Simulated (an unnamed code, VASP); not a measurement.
Te2I3: VASP beside the unnamed code

```
CELL_PARAMETERS angstrom
4.04046 2.33276 4.84709
-4.04046 2.33276 4.84709
0.00000 -4.66553 4.84709
ATOMIC_POSITIONS crystal
Te 0.33121 0.33121 0.33121
Te 0.66879 0.66879 0.66879
I 0.26234 0.73766 0.00000
I 0.00000 0.26234 0.73766
I 0.73766 0.00000 0.26234
```

Change from the starting cell: species swapped into the Ni3Se2 type (R32, No. 155).

Alike in both runs: functional PBE; k mesh 6 × 6 × 6; occupations gaussian, width 0.1 eV; no spin polarisation.

The unnamed code relaxed the structure, and its values are those at the end. VASP's run is a single point on that final structure, the one shown.

```csv
,VASP,unnamed code
version,VASP 6.6.1,unnamed code
potentials or method,"VASP PAW PBE potentials, release 64 (Te, I)","scalar-relativistic, plane waves, PAW"
plane-wave cutoff (eV),520,420
valence electrons in the cell,33,83
```

VASP gave:

| Property | Result |
| --- | --- |
| gap on the k mesh at the Fermi level (eV) | none |
| pressure (GPa) | 0.0 |
| rms of the force components (eV/Å) | 0.004 |

Question: What did the unnamed code give for the same quantities?

Answer: gap on the k mesh at the Fermi level (eV): none; pressure (GPa): 0.0; rms of the force components (eV/Å): 0.001.

A gap of «none» marks a metal or a gap that the smearing closes. With one functional, cell and mesh, what is left measures potentials, basis and numerics. VASP's potentials hold 33 valence electrons a cell and the unnamed code's 83, so a difference there can come from the potentials and not from the codes.

Spin-orbit coupling is off throughout.

Cost of the runs:

|  | VASP | unnamed code |
| --- | --- | --- |
| wall time | not given | 166 s |
| run on | 1 core | 1 thread |
| processor | AMD EPYC 9R45 (Zen 5) | Intel Xeon 6975P-C (Granite Rapids) |
| launch command | `mpirun -np 1 vasp_std > vasp.out` | `dft run input.yaml --threads 1 --pin off --max-ram 2560MiB --backend cpu --events-out ev --progress --plain --runs-dir out` |

Each time is that of a single run on a shared host, so it is rough. The unnamed code's time covers its whole relaxation, of 8 steps. The unnamed code was a development build.
